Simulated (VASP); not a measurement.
# PdPtSe2 (Cm) in VASP: single point with PBE

Aim: the single point of PdPtSe2 with PBE.

All numbers are computed with VASP 6.6.1; they aren't measurements. Logs are shortened: lines on timing, memory, paths and dates and some standing lists are left out, and cuts for length are marked.

## Step 1: The cell of the first run

The structure is monoclinic, space group Cm (No. 8). Conventional cell: a = 6.610 Å, b = 6.702 Å, c = 5.303 Å, α = 90.00°, β = 122.51°, γ = 90.00°. Within 3.3 Å of Pd (site symmetry m) lie 4 Se at 2.53 Å and 1 Pt at 2.67 Å. Pt (site symmetry m) has 4 Se at 2.51 to 2.52 Å and 1 Pd at 2.67 Å within 3.3 Å. Se (site symmetry 1) has 2 Pt at 2.51 to 2.52 Å and 2 Pd at 2.53 Å and 4 Se at 3.30 to 3.40 Å within 3.5 Å.

The cell was generated, and may not be a known phase.

## Step 2: Single point, PBE

Input file INCAR:

```
ALGO = Normal
EDIFF = 1E-6
ENCUT = 500
GGA = PE
GGA_COMPAT = False
ISIF = 2
ISMEAR = 0
LASPH = True
LCHARG = False
LREAL = False
LWAVE = False
NBANDS = 24
NELM = 120
PREC = Accurate
SIGMA = 0.15
```

Input file KPOINTS:

```
k-points
0
Gamma
  3 3 3
```

Input file POSCAR:

```
PdPtSe2
1.0
    3.2584131971     -3.3509146436     -0.5515724002
    3.2584131971      3.3509146436     -0.5515724002
   -2.0639285007      0.0000000000      4.8849419966
Pd Pt Se
1 1 2
Direct
    0.0108306694      0.0108306694     -0.1191520776
    0.3252320432      0.3252320432      0.4720977845
    0.9123290615      0.4199052259      0.6704256315
    0.4199052259      0.9123290615      0.6704256315
```

Potentials or basis: VASP PAW PBE potentials, release 64 (Pd, Pt, Se).

Command:

```console
$ cat potpaw_PBE.64/Pd/POTCAR potpaw_PBE.64/Pt/POTCAR potpaw_PBE.64/Se/POTCAR > POTCAR
$ mpirun -np 1 vasp_std > vasp.out
```

OUTCAR:

```text
EDIFF = 1E-6
   ENCUT = 500
   GGA = PE
   ISIF = 2
   ISMEAR = 0
   LASPH = True
   LREAL = False
   NELM = 120
   PREC = Accurate

 ion  position               nearest neighbor table
   1  0.011  0.011  0.881-   3 2.53   4 2.53   3 2.53   4 2.53   2 2.67
   2  0.325  0.325  0.472-   3 2.51   4 2.51   3 2.52   4 2.52   1 2.67
   3  0.912  0.420  0.670-   2 2.51   2 2.52   1 2.53   1 2.53
   4  0.420  0.912  0.670-   2 2.51   2 2.52   1 2.53   1 2.53

  LATTYP: Found a base centered monoclinic cell.
 ALAT       =     6.6095351352
 B/A-ratio  =     1.0139637887
 C/A-ratio  =     0.8023349892
 COS(beta)  =    -0.5374792649

  Lattice vectors:

 A1 = (   3.2584131971,  -3.3509146436,  -0.5515724002)
 A2 = (   3.2584131971,   3.3509146436,  -0.5515724002)
 A3 = (  -2.0639285007,   0.0000000000,   4.8849419966)

Analysis of symmetry for initial positions (statically):
=====================================================================
 Subroutine PRICEL returns:
 Original cell was already a primitive cell.

 Routine SETGRP: Setting up the symmetry group for a
 base centered monoclinic supercell.

 Subroutine GETGRP returns: Found  2 space group operations
 (whereof  2 operations were pure point group operations)
 out of a pool of  4 trial point group operations.

The static configuration has the point symmetry C_1h.

Analysis of symmetry for dynamics (positions and initial velocities):
=====================================================================
 Subroutine PRICEL returns:
 Original cell was already a primitive cell.

 Routine SETGRP: Setting up the symmetry group for a
 base centered monoclinic supercell.

 Subroutine GETGRP returns: Found  2 space group operations
 (whereof  2 operations were pure point group operations)
 out of a pool of  4 trial point group operations.

The dynamic configuration has the point symmetry C_1h.

 Subroutine INISYM returns: Found  2 space group operations
 (whereof  2 operations are pure point group operations),
 and found     1 'primitive' translations

----------------------------------------------------------------------------------------

                                     Primitive cell
[... 74 lines left out ...]
   ISPIN  =      1    spin polarized calculation?
   LNONCOLLINEAR =      F non collinear calculations
   LSORBIT =      F    spin-orbit coupling
   LASPH  =      T    aspherical Exc in radial PAW
   ENCUT  =  500.0 eV  36.75 Ry    6.06 a.u.   8.58  8.58  9.67*2*pi/ulx,y,z
   NELM   =    120;   NELMIN=  2; NELMDL= -5     # of ELM steps
   EDIFF  = 0.1E-05   stopping-criterion for ELM
   LREAL  =      F    real-space projection
   EDIFFG = 0.1E-04   stopping-criterion for IOM
   NSW    =      0    number of steps for IOM
   IBRION =     -1    ionic relax: 0-MD 1-quasi-New 2-CG
   NFREE  =      0    steps in history (QN), initial steepest desc. (CG)
   ISIF   =      2    stress and relaxation
   ISYM   =      2    0-nonsym 1-usesym 2-fastsym
   POTIM  = 0.5000    time-step for ionic-motion
   TEBEG  =    0.0;   TEEND  =   0.0 temperature during run
   PSTRESS=    0.0 pullay stress
   NELECT =      32.0000    total number of electrons
   NUPDOWN=      -1.0000    fix difference up-down
   EMIN   =  10.00;   EMAX   =-10.00  energy-range for DOS
   EFERMI =   0.00;   METHOD = LEGACY
   ISMEAR =     0;   SIGMA  =   0.15  broadening in eV -4-tet -1-fermi 0-gaus
   EFERMI_NEDOS =   21; number of points for ismear=-14 and -15
   IALGO  =     38    algorithm
   IMIX   =      4    mixing-type and parameters
     AMIX     =   0.40;   BMIX     =  1.00
     AMIX_MAG =   1.60;   BMIX_MAG =  1.00
  volume/ion in A,a.u.               =      24.76       167.10
  Fermi-wavevector in a.u.,A,eV,Ry     =   1.123348  2.122820 17.169347  1.261911
  Thomas-Fermi vector in A             =   2.260014
   LORBIT       =      0    0 simple, 1 ext, 2 COOP (PROOUT), +10 PAW based schemes
   GGA     = PE    functional components
   LHFCALC =     F    Hartree Fock is set to
   AEXX    =    0.0000 exact exchange contribution
   IVDW    =     0    specifies the selected vdW correction
   LEPSILON=     F    determine dielectric tensor
   LRPA    =     F    only Hartree local field effects (RPA)
 non-spin polarized calculation
 Gauss-broadening in eV      SIGMA  =   0.15
  energy-cutoff  :      500.00
  volume of cell :       99.04
 maximum number of plane-waves:      2519
 NGX is ok and might be reduce to    36
   NGX = 17   NGY = 17   NGZ = 19

 number of electron      31.9999999 magnetization

 Free energy of the ion-electron system (eV)
  ---------------------------------------------------
  ext. energy  EPLUGINS =         0.00000000
  ---------------------------------------------------
  free energy    TOTEN  =       -18.48245206 eV

  energy without entropy =      -18.46229547  energy(sigma->0) =      -18.47237377

 E-fermi :   4.2303     XC(G=0):  -9.4222

 val. band max:        4.2208331284   @ k =   0.0000   0.0000   0.0000
 cond. band min:       4.3138265856   @ k =   0.3333  -0.0000   0.0000
 fundamental gap:      0.0929934573
 Fermi energy:         4.2302851894

 k-point     1 :       0.0000    0.0000    0.0000
  band No.  band energies     occupation
      1     -10.4600      2.00000
      2      -8.8532      2.00000
      3      -1.5570      2.00000
      4      -1.5156      2.00000
      5      -0.6572      2.00000
      6      -0.6159      2.00000
[... 259 lines left out ...]
     23      12.0412      0.00000
     24      12.0525      0.00000

------------------------ aborting loop because EDIFF is reached ----------------------------------------

  FORCE on cell =-STRESS in cart. coord.  units (eV):
  Direction    XX          YY          ZZ          XY          YZ          ZX
  --------------------------------------------------------------------------------------
  -------------------------------------------------------------------------------------
  Total       -0.2562487     -0.4398250      0.1200886      0.0000000      0.0000000     -0.3104039
  in kB       -4.1451575     -7.1147454      1.9425903      0.0000000      0.0000000     -5.0211888
  external PRESSURE =      -3.1057709 kB  Pullay stress =       0.0000000 kB

 VOLUME and BASIS-vectors are now :
 -----------------------------------------------------------------------------
  energy-cutoff  :      500.00
  volume of cell :       99.04
      direct lattice vectors                 reciprocal lattice vectors
     3.258413197 -3.350914644 -0.551572400     0.165269081 -0.149212992  0.069827557
     3.258413197  3.350914644 -0.551572400     0.165269081  0.149212992  0.069827557
    -2.063928501  0.000000000  4.884941997     0.037321984  0.000000000  0.220479569

 POSITION                                       TOTAL-FORCE (eV/Angst)
 -----------------------------------------------------------------------------------
     -1.74743      0.00000      4.29094        -0.002994      0.000000     -0.041090
      1.14510      0.00000      1.94739         0.036102      0.000000      0.038101
      2.95726     -1.65007      2.54017        -0.016554      0.013606      0.001494
      2.95726      1.65007      2.54017        -0.016554     -0.013606      0.001494
 -----------------------------------------------------------------------------------
    total drift:                               -0.000325     -0.000000     -0.000255

  FREE ENERGIE OF THE ION-ELECTRON SYSTEM (eV)
  ---------------------------------------------------
  free  energy   TOTEN  =       -18.4824520633 eV

  energy  without entropy=      -18.4622954707  energy(sigma->0) =      -18.47237377
```

OSZICAR:

```text
N       E                     dE             d eps       ncg     rms          rms(c)
DAV:   1     0.166402840306E+03    0.16640E+03   -0.13631E+04   480   0.113E+03
DAV:   2    -0.107156031688E+02   -0.17712E+03   -0.16429E+03   560   0.234E+02
DAV:   3    -0.188766172537E+02   -0.81610E+01   -0.80011E+01   600   0.497E+01
DAV:   4    -0.189747165017E+02   -0.98099E-01   -0.98066E-01   544   0.587E+00
DAV:   5    -0.189765851752E+02   -0.18687E-02   -0.18686E-02   632   0.804E-01    0.123E+01
DAV:   6    -0.187352690561E+02    0.24132E+00   -0.21847E+00   512   0.148E+01    0.868E+00
DAV:   7    -0.185705942195E+02    0.16467E+00   -0.87384E-01   512   0.131E+01    0.524E+00
DAV:   8    -0.185018630930E+02    0.68731E-01   -0.26427E-01   504   0.777E+00    0.258E+00
DAV:   9    -0.184829070988E+02    0.18956E-01   -0.59593E-02   552   0.298E+00    0.323E-01
DAV:  10    -0.184822108805E+02    0.69622E-03   -0.42526E-03   568   0.635E-01    0.134E-01
DAV:  11    -0.184823564038E+02   -0.14552E-03   -0.10071E-03   528   0.194E-01    0.367E-02
DAV:  12    -0.184824187088E+02   -0.62305E-04   -0.67255E-05   552   0.683E-02    0.155E-02
DAV:  13    -0.184824482124E+02   -0.29504E-04   -0.25302E-05   512   0.309E-02    0.667E-03
DAV:  14    -0.184824515600E+02   -0.33475E-05   -0.39525E-06   560   0.138E-02    0.218E-03
DAV:  15    -0.184824520633E+02   -0.50336E-06   -0.33974E-07   384   0.381E-03
   1 F= -.18482452E+02 E0= -.18472374E+02  d E =-.201566E-01
```

Wall time 40 s (1 thread of Intel Xeon 8481C, shared host); peak memory 0.23 GiB.

Results:

```
Free energy            : -18.4825 eV
Pressure               : -0.3 GPa
Largest force          : 0.052 eV/Å
Band gap on the k mesh : zero (bands 16 and 17 overlap by 0.40 eV)
```

Forces in eV/Å, atoms in the order of the input:
```
Pd  -0.003  0.000 -0.041
Pt   0.036  0.000  0.038
Se  -0.017  0.014  0.001
Se  -0.017 -0.014  0.001
```

Caveat: the k points lie up to 0.49 Å⁻¹ apart; spin-orbit coupling is left out, which moves the levels of the heavy elements.

The gap in the log of VASP goes by the Fermi energy; the results here count the filled bands.